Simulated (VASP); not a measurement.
A run of VASP 6.6.1 is set up as follows.

INCAR

```
SYSTEM = GaP
PREC = Accurate
ENCUT = 500
EDIFF = 1E-6
ISMEAR = -1
SIGMA = 0.1
LREAL = .FALSE.
LASPH = .TRUE.
NELM = 120
ALGO = Normal
ISIF = 2
LWAVE = .FALSE.
LCHARG = .FALSE.
GGA = PE
NBANDS = 26
GGA_COMPAT = .FALSE.
```

The input KPOINTS:

```
regular mesh
0
G
  13 13 7
  0 0 0
```

File POSCAR:

```
GaP
1.0
    2.8714955785      0.0000000000      0.0000000000
   -1.4357477893      2.4867881179      0.0000000000
    0.0000000000      0.0000000000      5.8949891243
Ga P
2 2
Direct
    0.0000000000      0.0000000000      0.0000000000
    0.0000000000      0.0000000000      0.5000000000
    0.3333333333      0.6666666667      0.2500000000
    0.6666666667      0.3333333333      0.7500000000
```

Potentials or basis: VASP PAW PBE potentials, release 64 (Ga_d, P).

The run is started by

```sh
$ cat potpaw_PBE.64/Ga_d/POTCAR potpaw_PBE.64/P/POTCAR > POTCAR
$ mpirun -np 1 vasp_std > vasp.out
```

(1) Estimate the pressure.

(2) Estimate the band gap on the k mesh.

Answers

(1) 119.7 GPa.

(2) zero (bands 18 and 19 overlap by 6.30 eV).

Caveat: the cell stands under pressure.

Time and hardware: the PBE single point behind this (4 atoms in its input) took 61 s on one MPI rank of Intel Xeon 8259CL. The host was shared, so the time is rough.
